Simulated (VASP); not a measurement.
Input of a VASP 6.6.1 run:

The input INCAR:

```
SYSTEM = Ga2As3
PREC     = Accurate       ! precision mode
ENCUT    = 500            ! plane-wave cutoff, eV
EDIFF    = 1E-6           ! SCF threshold, eV
ISMEAR   = 0              ! smearing method
SIGMA    = 0.2            ! smearing width, eV
LREAL    = .FALSE.        ! projectors in reciprocal space
LASPH    = .TRUE.         ! aspherical terms in the spheres
NELM     = 120            ! most SCF steps
ALGO     = Normal         ! electronic algorithm
ISIF     = 2              ! what is computed and relaxed
LWAVE    = .FALSE.        ! write WAVECAR
LCHARG   = .FALSE.        ! write CHGCAR
GGA      = PE             ! functional
NBANDS   = 28             ! bands
GGA_COMPAT= .FALSE.
```

File KPOINTS:

```
Automatic mesh
0
G
  4 4 3
  0 0 0
```

Contents of POSCAR:

```
Ga2As3
1.0
    4.2589172102      0.0000000000      0.0000000000
   -2.1294586051      3.6883304966      0.0000000000
    0.0000000000      0.0000000000      7.1258654059
Ga As
2 3
Direct
    0.3333333333      0.6666666667      0.1620415037
    0.6666666667      0.3333333333      0.8379584963
    0.0000000000      0.0000000000      0.0000000000
    0.3333333333      0.6666666667      0.5571426275
    0.6666666667      0.3333333333      0.4428573725
```

Potentials or basis: VASP PAW PBE potentials, release 64 (Ga_d, As).

Launch:

```sh
$ cat potpaw_PBE.64/Ga_d/POTCAR potpaw_PBE.64/As/POTCAR > POTCAR
$ mpirun -np 1 vasp_std > vasp.out
```

Predict the band gap on the k mesh.

zero (an odd number of electrons rules out a gap without spin polarisation).

Predict the pressure.

0.2 GPa.

Forces on the atoms (eV/Å):
```
Ga   0.000  0.000 -0.001
Ga   0.000  0.000  0.001
As   0.000  0.000  0.000
As   0.000  0.000  0.014
As   0.000  0.000 -0.014
```

Caveat: the k points lie up to 0.43 Å⁻¹ apart, too coarse for converged energies and pressures of a metal; an odd number of electrons without spin polarisation forces a metal; a magnetic or distorted state may lie lower.

Time and hardware: the PBE single point behind this (5 atoms in its input) took 33 s (wall time) on one MPI rank of Intel Xeon 8481C. The host was shared with other jobs, which can slow a run.
